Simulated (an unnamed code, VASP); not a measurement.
One calculation of Cu, two programs

```xyz
1
Lattice="-1.4631 1.4631 1.2908 1.4631 -1.4631 1.2908 1.4631 1.4631 -1.2908" Properties=species:S:1:pos:R:3 pbc="T T T"
Cu    0.0000    0.0000    0.0000
```

Alike in both runs: task single point; functional LDA; k mesh 22 × 22 × 22; occupations gaussian, width 0.15 eV; no spin polarisation.

|  | VASP | unnamed code |
| --- | --- | --- |
| version | VASP 6.6.1 | unnamed code |
| potentials or method | VASP PAW LDA potentials, release 64 (Cu), cutoff 520 eV | scalar-relativistic, plane waves, PAW |
| valence electrons in the cell | 11 | 19 |

|  | VASP | unnamed code | unnamed code less VASP |
| --- | --- | --- | --- |
| gap on the k mesh at the Fermi level (eV) | none | none | - |
| pressure (GPa) | -0.4 | -1.7 | -1.26 |
| traceless stress, the component that is largest in VASP (GPa) | 1.25 | 1.18 | -0.070 |

LDA's correlation is that of Perdew and Zunger in VASP and of Perdew and Wang (1992) in the unnamed code. A gap of «none» marks a metal or a gap that the smearing closes. VASP's potentials hold 11 valence electrons a cell and the unnamed code's 19, so a difference there can come from the potentials and not from the codes.

Run times:

|  | VASP | unnamed code |
| --- | --- | --- |
| wall time | not given | 3.4 s |
| run on | 1 core | 1 thread |
| processor | Intel Xeon 6975P-C (Granite Rapids) | AMD EPYC 9R45 (Zen 5) |
| launch command | `mpirun -np 1 vasp_std > vasp.out` | `dft run input.yaml --threads 1 --pin off --max-ram 2048MiB --backend cpu --events-out ev --progress --plain --runs-dir out` |

Each run was timed once on a shared host, so it is rough. A run may also have computed things that aren't shown. The unnamed code was a development build. These times show the scale of the cost.
